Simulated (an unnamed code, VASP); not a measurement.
## Zr2HS4: VASP beside the unnamed code

INCAR

```
SYSTEM = Zr2HS4
ALGO = Normal
DIPOL = 0.5 0.5 0.281
EDIFF = 1E-6
ENCUT = 400
GGA = PE
GGA_COMPAT = .False.
IDIPOL = 3
ISIF = 2
ISMEAR = 0
IVDW = 12
LASPH = .True.
LCHARG = .False.
LDIPOL = .True.
LREAL = .False.
LWAVE = .False.
NBANDS = 62
NELM = 120
NELMDL = -8
PREC = Accurate
SIGMA = 0.05
```

The input KPOINTS:

```
k-points
0
Gamma
  6 6 1
  0 0 0
```

File POSCAR:

```
Zr2HS4
1.0
    7.2976778227      0.0000000000      0.0000000000
   -3.6488389114      6.3199743831      0.0000000000
    0.0000000000      0.0000000000     20.9171506047
S Zr H
8 4 2
Direct
    0.3333333333      0.1666666667      0.1912306354
    0.3333333333      0.6666666667      0.1912306354
    0.8333333333      0.1666666667      0.1912306354
    0.8333333333      0.6666666667      0.1912306354
    0.1666666667      0.3333333333      0.3306927762
    0.1666666667      0.8333333333      0.3306927762
    0.6666666667      0.3333333333      0.3306927762
    0.6666666667      0.8333333333      0.3306927762
    0.0000000000      0.0000000000      0.2609617058
    0.0000000000      0.5000000000      0.2609617058
    0.5000000000      0.0000000000      0.2609617058
    0.5000000000      0.5000000000      0.2609617058
    0.2866163718      0.7133836282      0.3981015752
    0.3800502948      0.6199497052      0.3981015752
```

Input for the unnamed code:

```yaml
crystal:
  lattice:
    - [7.2976778227, 0.0, 0.0]
    - [-3.6488389114, 6.3199743831, 0.0]
    - [0.0, 0.0, 20.9171506047]
  atoms:
    - { symbol: S, position: [0.3333333333, 0.1666666667, 0.1912306354] }
    - { symbol: S, position: [0.3333333333, 0.6666666667, 0.1912306354] }
    - { symbol: S, position: [0.8333333333, 0.1666666667, 0.1912306354] }
    - { symbol: S, position: [0.8333333333, 0.6666666667, 0.1912306354] }
    - { symbol: Zr, position: [0.0, 0.0, 0.2609617058] }
    - { symbol: Zr, position: [0.0, 0.5, 0.2609617058] }
    - { symbol: Zr, position: [0.5, 0.0, 0.2609617058] }
    - { symbol: Zr, position: [0.5, 0.5, 0.2609617058] }
    - { symbol: S, position: [0.1666666667, 0.3333333333, 0.3306927762] }
    - { symbol: S, position: [0.1666666667, 0.8333333333, 0.3306927762] }
    - { symbol: S, position: [0.6666666667, 0.3333333333, 0.3306927762] }
    - { symbol: S, position: [0.6666666667, 0.8333333333, 0.3306927762] }
    - { symbol: H, position: [0.2866163718, 0.7133836282, 0.3981015752] }
    - { symbol: H, position: [0.3800502948, 0.6199497052, 0.3981015752] }
basis:
  ecutwfc: 420
kpoints:
  mp_grid: { grid: [6, 6, 1] }
hamiltonian:
  xc: pbe
  pseudopotentials: { kind: paw, paw: { folder: soft_1 } }
  dispersion: d3bj
scf:
  occupations: { method: gaussian, width: 0.05 }
output:
  forces: true
  eigenvalues: true
efield:
  axis: 3
  dipole_correction: true
  ramp_width: 0.04
```

Alike in both runs: task single point; functional PBE; dispersion D3(BJ); k mesh 6 × 6 × 1; occupations gaussian, width 0.05 eV; no spin polarisation.

|  | VASP | unnamed code |
| --- | --- | --- |
| version | VASP 6.6.1 | unnamed code |
| potentials or method | VASP PAW PBE potentials, release 64 (S, Zr_sv, H) | scalar-relativistic, plane waves, PAW |
| plane-wave cutoff (eV) | 400 | 420 |
| valence electrons in the cell | 98 | 98 |

|  | VASP | unnamed code | unnamed code less VASP |
| --- | --- | --- | --- |
| gap on the k mesh at the Fermi level (eV) | 1.04 | 1.04 | 0.000 |
| least direct gap on the mesh (eV) | 1.04 | 1.04 | 0.000 |
| rms of the force components (eV/Å) | 0.859 | 0.857 | -0.0025 |

How long it took:

- unnamed code: 55 s of wall time on 2 threads of an Arm Neoverse V1, started by `dft run input.yaml --threads 2 --pin off --max-ram 6144MiB --backend cpu --events-out ev --progress --plain --runs-dir out`.

Each run was timed once on a host shared with other jobs, which can slow it. A run may also have computed things that aren't shown. The unnamed code was a development build. These times show the scale of the cost.
